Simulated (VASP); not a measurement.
A run of VASP 6.6.1 is set up as follows.

POSCAR

```
WSe2
1.0
    3.3143636060      0.0000000000      0.0000000000
   -1.6571818030      2.8703230802      0.0000000000
    0.0000000000      0.0000000000     16.6586759938
W Se
1 2
Direct
    0.0000000000      0.0000000000      0.0015007195
    0.3333333333      0.6666666667      0.0997031696
    0.3333333333      0.6666666667      0.9002968304
```

The input INCAR.step1:

```
  PREC = Accurate
  ENCUT = 520
  ISMEAR = 0
  SIGMA = 0.05
  LREAL = F
  LASPH = T
  NELM = 100
  NBANDS = 20
  GGA = PE
  ALGO = Normal
  EDIFF = 1E-4
  LWAVE = T
  LCHARG = F
```

The input INCAR.step2:

```
  PREC = Accurate
  ENCUT = 520
  EDIFF = 1E-7
  ISMEAR = 0
  SIGMA = 0.05
  LREAL = F
  LASPH = T
  NELM = 100
  ALGO = Normal
  ISIF = 2
  LWAVE = F
  LCHARG = F
  METAGGA = R2SCAN
  LMIXTAU = T
  NBANDS = 20
  ISTART = 1
```

The input KPOINTS:

```
Automatic mesh
0
Gamma
  12 12 2
```

Potentials or basis: VASP PAW PBE potentials, release 64 (W_sv, Se).

Command:

```console
$ cat potpaw_PBE.64/W_sv/POTCAR potpaw_PBE.64/Se/POTCAR > POTCAR
$ cp INCAR.step1 INCAR
$ mpirun -np 1 vasp_std > vasp.out
$ cp INCAR.step2 INCAR
$ mpirun -np 1 vasp_std > vasp.out
```

(1) Predict the band gap on the k mesh.

(2) What does it give for the largest force?

Results:

(1) 1.64 eV.

(2) 0.745 eV/Å.

Caveat: the cell differs from its parent crystal (all W atoms moved +0.025 Å, as atom 1 along Cartesian [0 0 1]); there is no dipole correction, which matters where the two faces differ; the PAW data sets were made with another functional, which shifts forces and pressure a little; spin-orbit coupling is left out, which moves the levels of the heavy elements.

Cost: the r2SCAN single point behind this (3 atoms in its input) needed 24 min on one MPI rank of virtual AMD Turin. The host was shared, so the time is rough.
